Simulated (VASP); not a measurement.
# Mg2SO (P6/mmm) in VASP: further runs

Mg2SO is run at these levels: PBE; tasks: single point, relaxation of cell and atoms.

Program: VASP 6.6.1. These are calculated values, not measurements. Logs are shortened: lines on timing, memory, paths and dates and some standing lists are left out, and cuts for length are marked.

### 1 The cell of the first run

It takes space group P6/mmm (No. 191, hexagonal). Conventional cell: a = 3.808 Å, b = 3.808 Å, c = 3.966 Å, α = 90.00°, β = 90.00°, γ = 120.00°. Within 3.0 Å of Mg (site symmetry -6m2) lie 3 O at 2.20 Å and 3 Mg at 2.20 Å and 6 S at 2.96 Å. S (site symmetry 6/mmm) has 2 O at 1.98 Å within 2.6 Å. O (site symmetry 6/mmm) has 2 S at 1.98 Å and 6 Mg at 2.20 Å within 2.6 Å.

The cell was generated, and may not be a known phase.

### 2 Single point, PBE

Contents of INCAR:

```
SYSTEM = Mg2SO
ALGO = Normal ; EDIFF = 1E-6
ENCUT = 520 ; GGA = PE
ISIF = 2 ; ISMEAR = 0
LASPH = .True. ; LCHARG = .True.
LELF = .True. ; LREAL = .False.
LVHAR = .True. ; LWAVE = .False.
NBANDS = 16 ; NELM = 60
PREC = Accurate ; SIGMA = 0.1
```

Contents of KPOINTS:

```
k-points
0
Gamma
  6 6 4
  0 0 0
```

Contents of POSCAR:

```
Mg2SO
1.0
    3.8077292500      0.0000000000      0.0000000000
   -1.9038646200      3.2975902600      0.0000000000
    0.0000000000      0.0000000000      3.9664294300
Mg S O
2 1 1
Direct
    0.3333333300      0.6666666700      0.0000000000
    0.6666666700      0.3333333300      0.0000000000
    0.0000000000      0.0000000000      0.5000000000
    0.0000000000      0.0000000000      0.0000000000
```

Potentials or basis: VASP PAW PBE potentials, release 64 (Mg, S, O).

Run with:

```
$ cat potpaw_PBE.64/Mg/POTCAR potpaw_PBE.64/S/POTCAR potpaw_PBE.64/O/POTCAR > POTCAR
$ mpirun -np 1 vasp_std > vasp.out
```

OUTCAR:

```text
SYSTEM = Mg2SO
   EDIFF = 1E-6
   ENCUT = 520
   GGA = PE
   ISIF = 2
   ISMEAR = 0
   LASPH = .True.
   LREAL = .False.
   NELM = 60
   PREC = Accurate

 ion  position               nearest neighbor table
   1  0.333  0.667  0.000-   4 2.20   2 2.20   2 2.20   4 2.20   4 2.20   2 2.20   3 2.96   3 2.96
                             3 2.96   3 2.96   3 2.96   3 2.96
   2  0.667  0.333  0.000-   4 2.20   1 2.20   1 2.20   4 2.20   4 2.20   1 2.20   3 2.96   3 2.96
                             3 2.96   3 2.96   3 2.96   3 2.96
   3  0.000  0.000  0.500-   4 1.98   4 1.98   1 2.96   1 2.96   2 2.96   2 2.96   1 2.96   1 2.96
                             2 2.96   2 2.96   2 2.96   2 2.96   1 2.96   1 2.96
   4  0.000  0.000  0.000-   3 1.98   3 1.98   1 2.20   2 2.20   1 2.20   2 2.20   2 2.20   1 2.20

  LATTYP: Found a hexagonal cell.
 ALAT       =     3.8077292500
 C/A-ratio  =     1.0416784308

  Lattice vectors:

 A1 = (   3.8077292500,   0.0000000000,   0.0000000000)
 A2 = (  -1.9038646200,   3.2975902600,   0.0000000000)
 A3 = (   0.0000000000,   0.0000000000,   3.9664294300)

Analysis of symmetry for initial positions (statically):
=====================================================================
 Subroutine PRICEL returns:
 Original cell was already a primitive cell.

 Routine SETGRP: Setting up the symmetry group for a
 hexagonal supercell.

 Subroutine GETGRP returns: Found 24 space group operations
 (whereof 24 operations were pure point group operations)
 out of a pool of 24 trial point group operations.

The static configuration has the point symmetry D_6h.

Analysis of symmetry for dynamics (positions and initial velocities):
=====================================================================
 Subroutine PRICEL returns:
 Original cell was already a primitive cell.

 Routine SETGRP: Setting up the symmetry group for a
 hexagonal supercell.

 Subroutine GETGRP returns: Found 24 space group operations
 (whereof 24 operations were pure point group operations)
 out of a pool of 24 trial point group operations.

The dynamic configuration has the point symmetry D_6h.

 Subroutine INISYM returns: Found 24 space group operations
 (whereof 24 operations are pure point group operations),
 and found     1 'primitive' translations

----------------------------------------------------------------------------------------

                                     Primitive cell

  volume of cell :      49.8038

  direct lattice vectors                    reciprocal lattice vectors
     3.807729250  0.000000000  0.000000000     0.262623715  0.151625872  0.000000000
    -1.903864620  3.297590260  0.000000000     0.000000000  0.303251745  0.000000000
     0.000000000  0.000000000  3.966429430     0.000000000  0.000000000  0.252115919

  length of vectors
     3.807729250  3.807729246  3.966429430     0.303251745  0.303251745  0.252115919

  position of ions in fractional coordinates (direct lattice)
     0.333333330  0.666666670  0.000000000
     0.666666670  0.333333330  0.000000000
     0.000000000  0.000000000  0.500000000
     0.000000000  0.000000000  0.000000000

  ion indices of the primitive-cell ions
   primitive index   ion index
                 1           1
                 2           2
                 3           3
                 4           4

----------------------------------------------------------------------------------------

 KPOINTS: k-points

Automatic generation of k-mesh.
 Grid dimensions read from file:
 generate k-points for:    6    6    4

 Generating k-lattice:

  Cartesian coordinates                     Fractional coordinates (reciprocal lattice)
     0.043770619  0.025270979  0.000000000     0.166666667  0.000000000  0.000000000
     0.000000000  0.050541957  0.000000000     0.000000000  0.166666667  0.000000000
     0.000000000  0.000000000  0.063028980     0.000000000  0.000000000  0.250000000

  Length of vectors
     0.050541957  0.050541957  0.063028980

  Shift w.r.t. Gamma in fractional coordinates (k-lattice)
     0.000000000  0.000000000  0.000000000

 Subroutine IBZKPT returns following result:
 ===========================================

 Found     21 irreducible k-points:

 Following reciprocal coordinates:
            Coordinates               Weight
  0.000000  0.000000  0.000000      1.000000
  0.166667 -0.000000  0.000000      6.000000
  0.333333 -0.000000  0.000000      6.000000
  0.500000 -0.000000  0.000000      3.000000
  0.166667  0.166667  0.000000      6.000000
  0.333333  0.166667  0.000000     12.000000
[... 13 lines left out ...]
  0.333333  0.166667  0.500000     12.000000
  0.333333  0.333333  0.500000      2.000000
   k-points           NKPTS =     21   k-points in BZ     NKDIM =     21   number of bands    NBANDS=     16
   number of dos      NEDOS =    301   number of ions     NIONS =      4
   total plane-waves  NPLWV =  23520
   dimension x,y,z NGX =    28 NGY =   28 NGZ =   30
[... 39 lines left out ...]
   GGA     = PE    functional components
   LHFCALC =     F    Hartree Fock is set to
   AEXX    =    0.0000 exact exchange contribution
   IVDW    =     0    specifies the selected vdW correction
   LEPSILON=     F    determine dielectric tensor
   LRPA    =     F    only Hartree local field effects (RPA)
 non-spin polarized calculation
 Gauss-broadening in eV      SIGMA  =   0.10
  energy-cutoff  :      520.00
  volume of cell :       49.80
 maximum number of plane-waves:      1359
   NGX = 15   NGY = 15   NGZ = 15

 number of electron      16.0000006 magnetization

 Free energy of the ion-electron system (eV)
  ---------------------------------------------------
  ext. energy  EPLUGINS =         0.00000000
  ---------------------------------------------------
  free energy    TOTEN  =        -9.11958155 eV

  energy without entropy =       -9.11720081  energy(sigma->0) =       -9.11839118

 E-fermi :   8.1135     XC(G=0): -10.6456

 val. band max:        8.1131562249   @ k =   0.1667  -0.0000   0.5000
 cond. band min:       8.3840800795   @ k =   0.1667   0.1667   0.5000
 fundamental gap:      0.2709238546
 Fermi energy:         8.1134604870

 k-point     1 :       0.0000    0.0000    0.0000
  band No.  band energies     occupation
      1     -14.9204      2.00000
      2      -5.1838      2.00000
      3      -2.7802      2.00000
      4      -0.3457      2.00000
      5      -0.3457      2.00000
      6       4.4183      2.00000
[... 8 lines left out ...]
     15      15.4514      0.00000
     16      15.4514      0.00000

 k-point     2 :       0.1667   -0.0000    0.0000
  band No.  band energies     occupation
      1     -14.8713      2.00000
      2      -5.0615      2.00000
      3      -2.7257      2.00000
      4      -0.9256      2.00000
      5      -0.4225      2.00000
      6       4.5962      2.00000
[... 8 lines left out ...]
     15      15.6710      0.00000
     16      15.6727      0.00000

 k-point     3 :       0.3333   -0.0000    0.0000
  band No.  band energies     occupation
      1     -14.7714      2.00000
      2      -4.7625      2.00000
      3      -2.6123      2.00000
      4      -1.8709      2.00000
      5      -0.5685      2.00000
      6       4.1235      2.00000
[... 8 lines left out ...]
     15      15.1439      0.00000
     16      16.9040      0.00000

 k-point     4 :       0.5000   -0.0000    0.0000
  band No.  band energies     occupation
      1     -14.7206      2.00000
      2      -4.5634      2.00000
      3      -2.5535      2.00000
      4      -2.3190      2.00000
      5      -0.6380      2.00000
      6       3.8132      2.00000
[... 8 lines left out ...]
     15      14.9168      0.00000
     16      17.4342      0.00000
[... 267 lines left out ...]
 k-point    19 :       0.1667    0.1667    0.5000
  band No.  band energies     occupation
      1     -14.4847      2.00000
      2      -7.5837      2.00000
      3      -0.9155      2.00000
      4      -0.1569      2.00000
      5       2.3657      2.00000
      6       3.6261      2.00000
[... 8 lines left out ...]
     15      17.2247      0.00000
     16      17.8622      0.00000

 k-point    20 :       0.3333    0.1667    0.5000
  band No.  band energies     occupation
      1     -14.4205      2.00000
      2      -7.3927      2.00000
      3      -1.2440      2.00000
      4      -0.3857      2.00000
      5       1.7790      2.00000
      6       3.2958      2.00000
[... 8 lines left out ...]
     15      17.6248      0.00000
     16      18.7495      0.00000

 k-point    21 :       0.3333    0.3333    0.5000
  band No.  band energies     occupation
      1     -14.3996      2.00000
      2      -7.3268      2.00000
      3      -0.9281      2.00000
      4      -0.9281      2.00000
      5       2.2538      2.00000
      6       2.2538      2.00000
[... 8 lines left out ...]
     15      18.5149      0.00000
     16      18.5149      0.00000

------------------------ aborting loop because EDIFF is reached ----------------------------------------

  FORCE on cell =-STRESS in cart. coord.  units (eV):
  Direction    XX          YY          ZZ          XY          YZ          ZX
  --------------------------------------------------------------------------------------
  -------------------------------------------------------------------------------------
  Total       16.2918288     16.2918288     10.6185922      0.0000000      0.0000000     -0.0000000
  in kB      524.1045575    524.1045571    341.5977808      0.0000008      0.0000000     -0.0000000
  external PRESSURE =     463.2689651 kB  Pullay stress =       0.0000000 kB

 VOLUME and BASIS-vectors are now :
 -----------------------------------------------------------------------------
  energy-cutoff  :      520.00
  volume of cell :       49.80
      direct lattice vectors                 reciprocal lattice vectors
     3.807729250  0.000000000  0.000000000     0.262623715  0.151625872  0.000000000
    -1.903864620  3.297590260  0.000000000     0.000000000  0.303251745  0.000000000
     0.000000000  0.000000000  3.966429430     0.000000000  0.000000000  0.252115919

 POSITION                                       TOTAL-FORCE (eV/Angst)
 -----------------------------------------------------------------------------------
     -0.00000      2.19839      0.00000         0.000000      0.000000      0.000000
      1.90386      1.09920      0.00000         0.000000     -0.000000     -0.000000
      0.00000      0.00000      1.98321        -0.000000      0.000000      0.000000
      0.00000      0.00000      0.00000        -0.000000      0.000000      0.000000
 -----------------------------------------------------------------------------------
    total drift:                               -0.000000     -0.000000     -0.000000

  FREE ENERGIE OF THE ION-ELECTRON SYSTEM (eV)
  ---------------------------------------------------
  free  energy   TOTEN  =        -9.1195815471 eV

  energy  without entropy=       -9.1172008132  energy(sigma->0) =       -9.11839118
```

Wall time 22 s (1 thread of Intel Xeon Platinum 8375C at 2.90GHz (Ice Lake), shared host); peak memory 0.16 GiB.

What came out:

| Quantity | Value |
| --- | --- |
| Free energy | -9.1196 eV |
| Pressure | 46.3 GPa |
| Band gap on the k mesh | zero (bands 8 and 9 overlap by 1.88 eV) |

Stress tensor (GPa, compression positive):
```
52.41  0.00  0.00
 0.00 52.41  0.00
 0.00  0.00 34.16
```

Caveat: the k points lie up to 0.40 Å⁻¹ apart, too coarse for converged energies and pressures of a metal.

### 3 Single point, PBE

This run uses another cell than the first one, of 18.92 Å³/atom.

Contents of INCAR:

```
PREC     = Accurate       # precision mode
ENCUT    = 520            # plane-wave cutoff, eV
EDIFF    = 1E-6           # SCF threshold, eV
ISMEAR   = 0              # smearing method
SIGMA    = 0.1            # smearing width, eV
LREAL    = F              # projectors in reciprocal space
LASPH    = T              # aspherical terms in the spheres
NELM     = 60             # most SCF steps
ALGO     = Normal         # electronic algorithm
ISIF     = 2              # what is computed and relaxed
LWAVE    = F              # write WAVECAR
LCHARG   = F              # write CHGCAR
GGA      = PE             # functional
NBANDS   = 16             # bands
```

Contents of KPOINTS:

```
regular mesh
0
Gamma
  6 6 4
```

Contents of POSCAR:

```
Mg2SO
1.0
    4.4893335565     -0.0000000034      0.0000000000
   -2.2446667753      3.8878769077      0.0000000000
    0.0000000000      0.0000000000      4.3365082785
Mg S O
2 1 1
Direct
    0.3333333333      0.6666666667      0.0000000000
    0.6666666667      0.3333333333      0.0000000000
    0.0000000000      0.0000000000      0.5000000000
    0.0000000000      0.0000000000      0.0000000000
```

Potentials or basis: VASP PAW PBE potentials, release 64 (Mg, S, O).

Run with:

```
$ cat potpaw_PBE.64/Mg/POTCAR potpaw_PBE.64/S/POTCAR potpaw_PBE.64/O/POTCAR > POTCAR
$ mpirun -np 1 vasp_std > vasp.out
```

It took 26 s on 1 thread of Intel Xeon Platinum 8375C at 2.90GHz (Ice Lake), shared host; peak memory 0.2 GiB.

The run converged. Its results:

- Free energy: -11.9188 eV
- Pressure: -0.2 GPa
- Band gap on the k mesh: zero (bands 8 and 9 overlap by 0.80 eV)

Levels at points of the mesh, in eV from the Fermi level:
```tsv
k point	band 4	band 5	band 6	band 7	band 8	band 9	band 10	band 11	band 12	band 13
(0.00, 0.00, 0.00)	-5.13	-5.13	-3.66	-1.05	-1.05	1.78	1.78	2.29	4.83	4.92
(0.50, 0.00, 0.00)	-6.77	-5.42	-2.07	-1.41	-1.26	1.08	2.84	3.21	3.71	5.27
(0.00, 0.00, 0.50)	-4.65	-3.74	-2.91	-2.11	-2.11	-0.07	0.22	2.55	2.55	5.45
(0.50, 0.00, 0.50)	-4.87	-3.86	-2.85	-2.47	-1.69	0.29	0.48	1.95	3.53	4.37
```

Caveat: the k points lie up to 0.36 Å⁻¹ apart, too coarse for converged energies and pressures of a metal; semilocal functionals underestimate gaps, and a narrow one can read as zero.

### 4 Relaxation of cell and atoms, PBE

Contents of INCAR:

```
SYSTEM = Mg2SO
  ALGO = Normal
  EDIFF = 1E-7
  EDIFFG = -0.04
  ENCUT = 600
  GGA = PE
  IBRION = 2
  ISIF = 3
  ISMEAR = 0
  LASPH = .True.
  LCHARG = .False.
  LREAL = .False.
  LWAVE = .False.
  NELM = 80
  NSW = 90
  PREC = Accurate
  SIGMA = 0.1
```

Contents of KPOINTS:

```
k-points
0
Gamma
  6 6 4
  0 0 0
```

Contents of POSCAR:

```
Mg2SO
1.0
    3.8077292500      0.0000000000      0.0000000000
   -1.9038646200      3.2975902600      0.0000000000
    0.0000000000      0.0000000000      3.9664294300
Mg S O
2 1 1
Direct
    0.3333333300      0.6666666700      0.0000000000
    0.6666666700      0.3333333300      0.0000000000
    0.0000000000      0.0000000000      0.5000000000
    0.0000000000      0.0000000000      0.0000000000
```

Run with:

```
$ cat potpaw_PBE.64/Mg/POTCAR potpaw_PBE.64/S/POTCAR potpaw_PBE.64/O/POTCAR > POTCAR
$ mpirun -np 1 vasp_std > vasp.out
```

Run time: 80 s. Hardware: 1 thread of Intel Xeon Platinum 8375C at 2.90GHz (Ice Lake), shared host; peak memory 0.18 GiB.

Results (log left out):

```yaml
Free_energy: -11.8962 eV
Relaxed_volume: 18.76 Å³/atom
Relaxed_cell: a = 4.471 Å, b = 4.471 Å, c = 4.334 Å, α = 90.00°, β = 90.00°, γ = 120.00°
Space_group_after_relaxing_to_0.1_Å: P6/mmm (No. 191)
Energy_gained_by_relaxing: 693.3 meV/atom
Ionic_steps: 6
Pressure_after_relaxing: -0.1 GPa
Band_gap_on_the_k_mesh: zero (bands 8 and 9 overlap by 0.83 eV)
```

The path:
```
step  energy change (eV)  largest force (eV/Å)  pressure (GPa)  volume (Å³)
   1              0.0000                0.0000           46.27        49.80
   2             -2.7125                0.0000           -3.32        80.38
   3             -2.7648                0.0000            0.49        74.44
   4             -2.7666                0.0000           -0.21        75.39
   5             -2.7718                0.0000           -0.14        75.21
   6             -2.7733                0.0000           -0.06        75.04
```

Final structure:
```xyz
4
Lattice="4.4714 0.0000 0.0000 -2.2357 3.8723 0.0000 0.0000 0.0000 4.3341" Properties=species:S:1:pos:R:3 pbc="T T T"
Mg    0.0000    2.5815    0.0000
Mg    2.2357    1.2908    0.0000
S     0.0000    0.0000    2.1671
O     0.0000    0.0000    0.0000
```

Levels at points of the mesh, in eV from the Fermi level:
```tsv
k point	band 4	band 5	band 6	band 7	band 8	band 9	band 10	band 11	band 12
(0.00, 0.00, 0.00)	-5.18	-5.18	-3.66	-1.06	-1.06	1.79	1.79	2.26	4.93
(0.50, 0.00, 0.00)	-6.82	-5.47	-2.10	-1.40	-1.28	1.12	2.81	3.19	3.76
(0.00, 0.00, 0.50)	-4.71	-3.75	-2.95	-2.12	-2.12	-0.08	0.23	2.57	2.57
(0.50, 0.00, 0.50)	-4.93	-3.90	-2.89	-2.49	-1.70	0.30	0.50	1.96	3.56
```

Caveat: the k points lie up to 0.36 Å⁻¹ apart in the final cell, too coarse for converged energies and pressures of a metal; the volume moved by over 15 % at a fixed basis, so the end points are rough.

### 5 Single point, PBE

This run uses another cell than the first one, of 18.96 Å³/atom.

Contents of INCAR:

```
  ALGO = Normal
  EDIFF = 1E-7
  ENCUT = 520
  GGA = PE
  ISIF = 2
  ISMEAR = 0
  LASPH = T
  LCHARG = T
  LELF = T
  LREAL = F
  LVHAR = T
  LWAVE = F
  NBANDS = 16
  NELM = 80
  PREC = Accurate
  SIGMA = 0.1
```

Contents of KPOINTS:

```
k-points
0
Gamma
  12 12 10
```

Contents of POSCAR:

```
Mg2SO
1.0
    4.4790464564      0.0000000000      0.0000000000
   -2.2395232282      3.8789680160      0.0000000000
    0.0000000000      0.0000000000      4.3642962992
Mg S O
2 1 1
Direct
    0.3333333333      0.6666666667      0.0000000000
    0.6666666667      0.3333333333      0.0000000000
    0.0000000000      0.0000000000      0.5000000000
    0.0000000000      0.0000000000      0.0000000000
```

Run with:

```
$ cat potpaw_PBE.64/Mg/POTCAR potpaw_PBE.64/S/POTCAR potpaw_PBE.64/O/POTCAR > POTCAR
$ mpirun -np 1 vasp_std > vasp.out
```

Run time: 2 min. Hardware: 1 thread of Intel Xeon Platinum 8375C at 2.90GHz (Ice Lake), shared host; peak memory 0.29 GiB.

The run converged. Its results:

```yaml
Free_energy: -11.8720 eV
Pressure: -0.1 GPa
Band_gap_on_the_k_mesh: zero (bands 8 and 9 overlap by 0.96 eV)
```

Levels at points of the mesh, in eV from the Fermi level:
```
           k point  band 6  band 7  band 8  band 9  band 10  band 11
(0.00, 0.00, 0.00)   -3.71   -1.14   -1.14    1.75     1.75     2.14
(0.50, 0.00, 0.00)   -2.16   -1.44   -1.35    1.04     2.72     3.02
(0.00, 0.00, 0.50)   -2.99   -2.16   -2.16   -0.20     0.18     2.50
(0.50, 0.00, 0.50)   -2.94   -2.52   -1.80    0.20     0.43     1.93
```

### 6 Overview

| task | cell | k mesh | cutoff (eV) | gap on the mesh (eV) | pressure (GPa) |
| --- | --- | --- | --- | --- | --- |
| single point | a = 3.808, b = 3.808, c = 3.966 Å, angles 90.0, 90.0, 120.0°, 4 atoms | 6 × 6 × 4 | 520 | none | 46.3 |
| single point | a = 4.489, b = 4.489, c = 4.337 Å, angles 90.0, 90.0, 120.0°, 4 atoms | 6 × 6 × 4 | 520 | none | -0.2 |
| relaxation of cell and atoms | relaxed from a = 3.808, b = 3.808, c = 3.966 Å, angles 90.0, 90.0, 120.0°, 4 atoms | 6 × 6 × 4 | 600 | none | -0.1 |
| single point | a = 4.479, b = 4.479, c = 4.364 Å, angles 90.0, 90.0, 120.0°, 4 atoms | 12 × 12 × 10 | 520 | none | -0.1 |

Alike in all rows: level PBE; potentials or basis VASP PAW PBE potentials, release 64 (Mg, S, O); no spin polarisation; smearing gaussian 0.1 eV.

Caveats: some runs use coarse meshes; semilocal functionals underestimate gaps, and a narrow one can read as zero (at least some runs); the volume moved by over 15 % at a fixed basis, so the end points are rough (at least some runs).

Absolute energies hang on the potentials; compare differences alone.

The gap in the log of VASP goes by the Fermi energy; the results here count the filled bands.